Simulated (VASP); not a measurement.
# FeSi2 (P4/mmm) in VASP: a series of runs, part 2 of 2

VASP 6.6.1.

### Step 3. Vibrations by perturbation theory, PBEsol

This run uses another cell than the first one, of 12.03 Å³/atom.

INCAR reads:

```
  PREC = Accurate
  ENCUT = 520
  EDIFF = 1E-8
  ISMEAR = -1
  SIGMA = 0.15
  LREAL = F
  LASPH = T
  NELM = 80
  ALGO = Normal
  ISIF = 2
  LWAVE = F
  LCHARG = F
  GGA = PS
  IBRION = 8
  NSW = 1
```

KPOINTS reads:

```
Automatic mesh
0
Gamma
  16 16 8
```

POSCAR reads:

```
FeSi2
1.0
    2.6639925089      0.0000000000      0.0000000000
    0.0000000000      2.6639925089      0.0000000000
    0.0000000000      0.0000000000      5.0868339953
Fe Si
1 2
Direct
    0.0000000000      0.0000000000      0.0000000000
    0.5000000000      0.5000000000      0.2721139969
    0.5000000000      0.5000000000      0.7278860031
```

Potentials or basis: VASP PAW PBE potentials, release 64 (Fe, Si).

Launch:

```console
cat potpaw_PBE.64/Fe/POTCAR potpaw_PBE.64/Si/POTCAR > POTCAR
mpirun -np 1 vasp_std > vasp.out
```

OUTCAR:

```text
PREC = Accurate
   ENCUT = 520
   EDIFF = 1E-8
   ISMEAR = -1
   LREAL = F
   LASPH = T
   NELM = 80
   ISIF = 2
   GGA = PS
   IBRION = 8
   NSW = 1

 ion  position               nearest neighbor table
   1  0.000  0.000  0.000-   2 2.34   3 2.34   2 2.34   3 2.34   2 2.34   3 2.34   2 2.34   3 2.34

   2  0.500  0.500  0.272-   3 2.32   1 2.34   1 2.34   1 2.34   1 2.34   3 2.77
   3  0.500  0.500  0.728-   2 2.32   1 2.34   1 2.34   1 2.34   1 2.34   2 2.77

  LATTYP: Found a simple tetragonal cell.
 ALAT       =     2.6639925089
 C/A-ratio  =     1.9094775899

  Lattice vectors:

 A1 = (   2.6639925089,   0.0000000000,   0.0000000000)
 A2 = (   0.0000000000,   2.6639925089,   0.0000000000)
 A3 = (   0.0000000000,   0.0000000000,   5.0868339953)

Analysis of symmetry for initial positions (statically):
[... 617 lines left out ...]
  x     0.00000     0.00000     0.00000     0.00000     0.00000     5.58112
  y     0.00000     0.00000     0.00000     0.00000     6.27497     0.00000
  z     8.12648     8.12648    -2.35599     0.00000     0.00000     0.00000

 SECOND DERIVATIVES (NOT SYMMETRIZED)
 ------------------------------------
               1X          1Y          1Z          2X          2Y          2Z          3X          3Y          3Z
  1X    -9.594282   -0.000000    0.000000    4.797141    0.000000    0.000000    4.797141   -0.000000    0.000000
  1Y     0.000000   -9.594282    0.000000   -0.000000    4.797141    0.000000    0.000000    4.797141    0.000000
  1Z     0.000000   -0.000000  -14.419561    0.000000    0.000000    7.209781   -0.000000    0.000000    7.209781
  2X     4.794918    0.000000    0.000000   -5.232963    0.000000    0.000000    0.438045    0.000000    0.000000
  2Y     0.000000    4.794918   -0.000000    0.000000   -5.232963    0.000000    0.000000    0.438045    0.000000
  2Z     0.000000    0.000000    7.215743    0.000000    0.000000  -20.184769   -0.000000    0.000000   12.969027
  3X     4.794918    0.000000    0.000000    0.438045    0.000000    0.000000   -5.232963    0.000000    0.000000
  3Y     0.000000    4.794918   -0.000000    0.000000    0.438045    0.000000    0.000000   -5.232963    0.000000
  3Z     0.000000    0.000000    7.215743   -0.000000    0.000000   12.969027    0.000000    0.000000  -20.184769

 Eigenvectors and eigenvalues of the dynamical matrix
 ----------------------------------------------------

   1 f  =   16.985571 THz   106.723488 2PiTHz  566.577650 cm-1    70.246644 meV
             X         Y         Z           dx          dy          dz
      0.000000  0.000000  0.000000    -0.000000    0.000000   -0.000000
      1.331996  1.331996  1.384199    -0.000000    0.000000    0.707107
      1.331996  1.331996  3.702635     0.000000   -0.000000   -0.707107
[... 43 lines left out ...]
   9 f/i=    0.002319 THz     0.014569 2PiTHz    0.077345 cm-1     0.009590 meV
             X         Y         Z           dx          dy          dz
      0.000000  0.000000  0.000000    -0.000000   -0.000000   -0.706233
      1.331996  1.331996  1.384199    -0.000000   -0.000000   -0.500617
      1.331996  1.331996  3.702635    -0.000000   -0.000000   -0.500617

--------------------------------------------------------------------------------------------------------

 ELASTIC MODULI CONTR FROM IONIC RELAXATION (kBar)
 Direction    XX          YY          ZZ          XY          YZ          ZX
 --------------------------------------------------------------------------------
 XX        -176.8068   -176.8068     51.2590      0.0000      0.0000      0.0000
 YY        -176.8068   -176.8068     51.2590      0.0000      0.0000      0.0000
 ZZ          51.2590     51.2590    -14.8607      0.0000     -0.0000     -0.0000
 XY           0.0000      0.0000      0.0000      0.0000      0.0000      0.0000
 YZ           0.0000      0.0000     -0.0000      0.0000   -616.2961     -0.0000
 ZX           0.0000      0.0000     -0.0000      0.0000     -0.0000   -487.5398
 --------------------------------------------------------------------------------
```

OSZICAR:

```text
N       E                     dE             d eps       ncg     rms          rms(c)
DAV:   1     0.677185039508E+02    0.67719E+02   -0.72437E+03  5432   0.135E+03
DAV:   2    -0.191534354618E+02   -0.86872E+02   -0.79343E+02  5452   0.249E+02
[... 79 lines left out ...]
RMM:  10    -0.316148488318E-01   -0.79389E-06   -0.88148E-08  7953   0.219E-03    0.135E-04
RMM:  11    -0.316145039995E-01    0.34483E-06   -0.22904E-08  9229   0.705E-04    0.632E-05
RMM:  12    -0.316144587741E-01    0.45225E-07   -0.50375E-09  9012   0.210E-04    0.414E-05
RMM:  13    -0.316144139030E-01    0.44871E-07    0.52080E-10  8707   0.122E-04    0.154E-05
RMM:  14    -0.316144264224E-01   -0.12519E-07   -0.11124E-09  9194   0.503E-05    0.411E-06
RMM:  15    -0.316144219413E-01    0.44811E-08   -0.61048E-09  9494   0.226E-05    0.252E-06
 Linear response finished
```

stdout:

```text
POSCAR found type information on POSCAR FeSi
 POSCAR found :  2 types and       3 ions
 scaLAPACK will be used
 -----------------------------------------------------------------------------
|                                                                             |
|                                                                             |
|     You enforced a specific xc type in the INCAR file but a different       |
|     I HOPE YOU KNOW WHAT YOU ARE DOING!                                     |
|                                                                             |
 -----------------------------------------------------------------------------

 LDA part: xc-table for (Slater+PW92), standard interpolation
 POSCAR, INCAR and KPOINTS ok, starting setup
 FFT: planning ... GRIDC
 FFT: planning ... GRID_SOFT
 FFT: planning ... GRID
 WAVECAR not read
 entering main loop
 Linear response reoptimize wavefunctions to high precision
 Linear response DOF=           4
 Linear response progress:
 first order change of Fermi-energy   0.38806E-03
 force on displaced ion       1 direction 1 :  -9.594   0.000   0.000
 Linear response progress:
 first order change of Fermi-energy   0.20171E-02
 force on displaced ion       1 direction 3 :  -0.000  -0.000 -14.420
 Linear response progress:
 first order change of Fermi-energy   0.27401E-04
 force on displaced ion       2 direction 1 :  -5.233   0.000   0.000
 Linear response progress:
 first order change of Fermi-energy  -0.62335E-01
 force on displaced ion       2 direction 3 :   0.000   0.000 -20.185
 Linear response finished
```

Wall time 8.5 min (1 thread of Intel Xeon Platinum 8488C (Sapphire Rapids), shared host); peak memory 0.8 GiB.

What came out:

```yaml
Highest_phonon_frequency_at_Γ: 567 cm⁻¹
```

Phonon frequencies in cm⁻¹ (negative: imaginary):
| q point | frequencies |
| --- | --- |
| (0.000, 0.000, 0.000) | 0 0 0 234 234 305 305 374 567 |

Caveat: the cell stands under pressure or tension, which shifts response properties; the PAW data sets were made with another functional, which shifts forces and pressure a little; the run has no spin polarisation. Spin polarisation is off, so any magnetic state and its effect on volume and gap are missing.

### Step 4. Vibrations by perturbation theory, PBEsol

This run uses another cell than the first one, of 12.22 Å³/atom.

INCAR reads:

```
ALGO = Normal ; EDIFF = 1E-8
ENCUT = 520 ; GGA = PS
IBRION = 8 ; ISIF = 2
ISMEAR = -1 ; LASPH = T
LCHARG = F ; LREAL = F
LWAVE = F ; NBANDS = 15
NELM = 60 ; NSW = 1
PREC = Accurate ; SIGMA = 0.15
```

KPOINTS reads:

```
k-points
0
Gamma
  16 16 8
```

POSCAR reads:

```
FeSi2
1.0
    2.6793823688      0.0000000000      0.0000000000
    0.0000000000      2.6793823688      0.0000000000
    0.0000000000      0.0000000000      5.1047680230
Fe Si
1 2
Direct
    0.0000000000      0.0000000000      0.0000000000
    0.5000000000      0.5000000000      0.2716124498
    0.5000000000      0.5000000000      0.7283875502
```

Potentials or basis: VASP PAW PBE potentials, release 64 (Fe, Si).

Launch:

```console
cat potpaw_PBE.64/Fe/POTCAR potpaw_PBE.64/Si/POTCAR > POTCAR
mpirun -np 1 vasp_std > vasp.out
```

OUTCAR:

```text
EDIFF = 1E-8
   ENCUT = 520
   GGA = PS
   IBRION = 8
   ISIF = 2
   ISMEAR = -1
   LASPH = T
   LREAL = F
   NELM = 60
   NSW = 1
   PREC = Accurate

 ion  position               nearest neighbor table
   1  0.000  0.000  0.000-   2 2.35   3 2.35   2 2.35   3 2.35   2 2.35   3 2.35   2 2.35   3 2.35

   2  0.500  0.500  0.272-   3 2.33   1 2.35   1 2.35   1 2.35   1 2.35   3 2.77
   3  0.500  0.500  0.728-   2 2.33   1 2.35   1 2.35   1 2.35   1 2.35   2 2.77

  LATTYP: Found a simple tetragonal cell.
 ALAT       =     2.6793823688
[... 711 lines left out ...]
  3X     4.530388    0.000000    0.000000    0.481502    0.000000    0.000000   -5.011890    0.000000    0.000000
  3Y     0.000000    4.530388    0.000000    0.000000    0.481502    0.000000    0.000000   -5.011890    0.000000
  3Z     0.000000    0.000000    6.904496    0.000000   -0.000000   12.383848    0.000000    0.000000  -19.288343

 Eigenvectors and eigenvalues of the dynamical matrix
 ----------------------------------------------------

   1 f  =   16.601700 THz   104.311558 2PiTHz  553.773108 cm-1    68.659084 meV
             X         Y         Z           dx          dy          dz
      0.000000  0.000000  0.000000     0.000000   -0.000000    0.000000
      1.339691  1.339691  1.386519     0.000000    0.000000    0.707107
      1.339691  1.339691  3.718249    -0.000000    0.000000   -0.707107
[... 43 lines left out ...]
   9 f/i=    0.002980 THz     0.018722 2PiTHz    0.099392 cm-1     0.012323 meV
             X         Y         Z           dx          dy          dz
      0.000000  0.000000  0.000000     0.670729   -0.219878   -0.000000
      1.339691  1.339691  1.386519     0.475965   -0.156030   -0.000000
      1.339691  1.339691  3.718249     0.475965   -0.156030   -0.000000

--------------------------------------------------------------------------------------------------------

 ELASTIC MODULI CONTR FROM IONIC RELAXATION (kBar)
 Direction    XX          YY          ZZ          XY          YZ          ZX
 --------------------------------------------------------------------------------
 XX        -169.1258   -169.1258     39.4508      0.0000     -0.0000     -0.0000
 YY        -169.1258   -169.1258     39.4508      0.0000     -0.0000     -0.0000
 ZZ          39.4508     39.4508     -9.2024      0.0000      0.0000      0.0000
 XY           0.0000      0.0000      0.0000      0.0000      0.0000      0.0000
 YZ          -0.0000     -0.0000      0.0000      0.0000   -541.1491      0.0000
 ZX          -0.0000     -0.0000      0.0000      0.0000      0.0000   -422.7961
 --------------------------------------------------------------------------------
```

It took 10 min on 1 thread of Intel Xeon Platinum 8488C (Sapphire Rapids), shared host; peak memory 0.92 GiB.

Results:

```yaml
Highest_phonon_frequency_at_Γ: 554 cm⁻¹
```

Phonon frequencies in cm⁻¹ (negative: imaginary):
| q point | frequencies |
| --- | --- |
| (0.000, 0.000, 0.000) | 0 0 0 231 231 297 297 366 554 |

Caveat: the PAW data sets were made with another functional, which shifts forces and pressure a little; the run has no spin polarisation. Spin polarisation is off, so any magnetic state and its effect on volume and gap are missing.

### Step 5. Elastic constants, PBEsol

This run uses another cell than the first one, of 12.22 Å³/atom.

INCAR reads:

```
PREC = Accurate
ENCUT = 600
EDIFF = 1E-8
ISMEAR = -1
SIGMA = 0.15
LREAL = F
LASPH = T
NELM = 60
ALGO = Fast
ISIF = 3
LWAVE = F
LCHARG = T
GGA = PS
NBANDS = 15
IBRION = 6
NFREE = 2
POTIM = 0.015
NSW = 1
KPAR = 4
```

KPOINTS reads:

```
regular mesh
0
Gamma
  16 16 8
```

POSCAR is that of step 4.

Launch:

```console
cat potpaw_PBE.64/Fe/POTCAR potpaw_PBE.64/Si/POTCAR > POTCAR
mpirun -np 4 vasp_std > vasp.out
```

It took 38 min on 4 MPI ranks of AMD EPYC 9755, shared host; peak memory 0.74 GiB.

It converged, with:

| Quantity | Value |
| --- | --- |
| Voigt bulk modulus | 199 GPa |
| Highest phonon frequency at Γ | 554 cm⁻¹ |

Phonon frequencies in cm⁻¹ (negative: imaginary):
```csv
q point,frequencies
"(0.000, 0.000, 0.000)",0 0 0 231 231 297 297 366 554
```

Elastic tensor in Voigt notation (GPa, in the Cartesian axes of the cell as first typed):
```
355  88 105   0   0   0
 88 355 105   0   0   0
105 105 484   0   0   0
  0   0   0 116   0   0
  0   0   0   0 116   0
  0   0   0   0   0 127
```

Clamped-ion elastic tensor (GPa):
```
372 105 102   0   0   0
105 372 102   0   0   0
102 102 485   0   0   0
  0   0   0 164   0   0
  0   0   0   0 164   0
  0   0   0   0   0 127
```

Caveat: the PAW data sets were made with another functional, which shifts forces and pressure a little; the run has no spin polarisation.
